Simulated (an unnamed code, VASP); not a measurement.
## One calculation of Rb3W, two programs

```xyz
4
Lattice="5.7016 0.0000 0.0000 0.0000 5.7016 0.0000 0.0000 0.0000 5.7016" Properties=species:S:1:pos:R:3 pbc="T T T"
Rb    0.0000    2.8508    2.8508
Rb    2.8508    0.0000    2.8508
Rb    2.8508    2.8508    0.0000
W     0.0000    0.0000    0.0000
```

Alike in both runs: functional PBE; k mesh 4 × 4 × 4; occupations gaussian, width 0.1 eV; no spin polarisation.

The unnamed code relaxed the structure, and its values are those at the end. VASP's run is a single point on that final structure, the one shown.

|  | VASP | unnamed code |
| --- | --- | --- |
| version | VASP 6.6.1 | unnamed code |
| potentials or method | VASP PAW PBE potentials, release 64 (Rb_sv, W_sv) | scalar-relativistic, plane waves, PAW |
| plane-wave cutoff (eV) | 520 | 420 |
| valence electrons in the cell | 41 | 41 |

|  | VASP | unnamed code | unnamed code less VASP |
| --- | --- | --- | --- |
| gap on the k mesh at the Fermi level (eV) | none | none | - |
| pressure (GPa) | 0.1 | 0.1 | 0.00 |

A gap of «none» marks a metal or a gap that the smearing closes. The functional is the same, so the differences come from potentials, cutoffs and numerics.

Neither program's run includes spin-orbit coupling.

How long it took:

- unnamed code: 10 s of wall time on 1 thread of an Arm Neoverse V2, started by `dft run input.yaml --threads 1 --pin off --max-ram 2560MiB --backend cpu --events-out ev --progress --plain --runs-dir out`.

Each time is that of a single run on a shared host, so it is rough. The unnamed code's time covers its whole relaxation, of 5 steps. The unnamed code was a development build.
